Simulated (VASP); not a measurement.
# Si: single point with PBE

The system is Si.

```
Si
1.0
     2.46415    0.00000    0.00000
     0.00000    2.46415    0.00000
     0.00000    0.00000    2.46415
Si
1
Direct
  0.00000 0.00000 0.00000
```

This isn't the form of Si at room conditions, which is diamond.

* Program: VASP 6.6.1
* Task: single point
* Functional: PBE
* Potentials or basis: VASP PAW PBE potentials, release 64 (Si)
* Cutoff: 520 eV
* k mesh: 18 × 18 × 18
* Occupations: methfessel-paxton, width 0.05 eV
* Spin: no spin polarisation
* Dipole correction: no
* Further INCAR settings: ALGO = Normal; EDIFF = 1e-06; NBANDS = 8

* Pressure: 9.9 GPa
* Band gap on the k mesh: zero (bands 2 and 3 overlap by 10.57 eV)

Levels at points of the mesh, in eV from the Fermi level:
```
           k point  band 1  band 2  band 3  band 4  band 5
(0.00, 0.00, 0.00)  -13.96    7.39    7.39    8.15    8.15
(0.50, 0.00, 0.00)   -8.97   -7.14   10.18   11.90   11.90
(0.50, 0.50, 0.00)   -3.37   -3.19   -3.19    1.05   15.58
(0.50, 0.50, 0.50)    0.55    0.55    0.55    4.60    4.91
```

Wall time 11 s on 1 thread of AMD EPYC 7R13 Processor (Zen 3), on a shared host, peak memory 0.1 GiB.

Caveat: the cell stands under pressure.
